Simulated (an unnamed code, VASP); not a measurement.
## One calculation of TePdS, two programs

```xyz
3
Lattice="3.7622 0.0000 0.0000 -1.8811 3.2581 0.0000 0.0000 0.0000 30.1799" Properties=species:S:1:pos:R:3 pbc="T T T"
Pd    0.0000    0.0000    9.0874
S     0.0000    2.1721   10.2777
Te    1.8811    1.0860    7.6350
```

Alike in both runs: task single point; functional LDA; k mesh 12 × 12 × 1; no spin polarisation.

|  | VASP | unnamed code |
| --- | --- | --- |
| version | VASP 6.6.1 | unnamed code |
| potentials or method | VASP PAW LDA potentials, release 64 (Pd, S, Te) | plane waves, PAW |
| plane-wave cutoff (eV) | 520 | 420 |
| occupations | gaussian, width 0.01 eV | fixed |
| valence electrons in the cell | 22 | 40 |

The unnamed code gave:

```
gap on the k mesh at the Fermi level (eV) : 0.37
rms of the force components (eV/Å)        : 0.272
```

Q: What did VASP give for the same quantities?

A: gap on the k mesh at the Fermi level (eV): 0.37; rms of the force components (eV/Å): 0.271.

LDA's correlation is that of Perdew and Zunger in VASP and of Perdew and Wang (1992) in the unnamed code. Atom by atom the forces differ by 0.004 eV/Å (rms over components). VASP's potentials hold 22 valence electrons a cell and the unnamed code's 40, so a difference there can come from the potentials and not from the codes. The unnamed code's warnings: xc potential rough in thin density.

Spin-orbit coupling is off throughout.

Cost of the runs:

- unnamed code: 6.9 s of wall time on 4 threads of an Intel Xeon Platinum 8259CL (Skylake/Cascade Lake), started by `dft run input.yaml --threads 4 --pin off --max-ram 5529MiB --backend cpu --events-out ev --progress --plain --runs-dir out`.

Each time is that of a single run on a shared host, so it is rough. A time includes anything else that the run computed. The unnamed code was a development build.
